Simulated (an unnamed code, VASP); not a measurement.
## One calculation of Pb3Se, two programs

```
Pb Se
1.0
     3.70776    2.14067    5.37032
    -3.70776    2.14067    5.37032
     0.00000   -4.28135    5.37032
Pb Se
6 2
Cartesian
  -1.6925 -2.1407 6.7129
  2.7001 -0.3954 6.7129
  -1.0076 2.5361 6.7129
  1.6925 2.1407 9.3981
  -2.7001 0.3954 9.3981
  1.0076 -2.5361 9.3981
  0.0000 0.0000 8.0555
  0.0000 0.0000 0.0000
```

Alike in both runs: functional PBE; k mesh 6 × 6 × 6; occupations gaussian, width 0.1 eV; no spin polarisation.

The unnamed code relaxed the structure, and its values are those at the end. VASP's run is a single point on that final structure, the one shown.

```csv
,VASP,unnamed code
version,VASP 6.6.1,unnamed code
potentials or method,"VASP PAW PBE potentials, release 64 (Pb_d, Se)","scalar-relativistic, plane waves, PAW"
plane-wave cutoff (eV),500,420
valence electrons in the cell,96,116
```

```csv
,VASP,unnamed code,unnamed code less VASP
gap on the k mesh at the Fermi level (eV),none,none,-
pressure (GPa),0.0,0.0,+0.01
```

A gap of «none» marks a metal or a gap that the smearing closes. VASP's potentials hold 96 valence electrons a cell and the unnamed code's 116, so a difference there can come from the potentials and not from the codes.

Neither program's run includes spin-orbit coupling.

Run times:

- unnamed code: 182 s of wall time on 1 thread of an Arm Neoverse V2, started by `dft run input.yaml --threads 1 --pin off --max-ram 2560MiB --backend cpu --events-out ev --progress --plain --runs-dir out`.

Each time is that of a single run on a shared host, so it is rough. The unnamed code's time covers its whole relaxation, of 5 steps. The unnamed code was a development build.
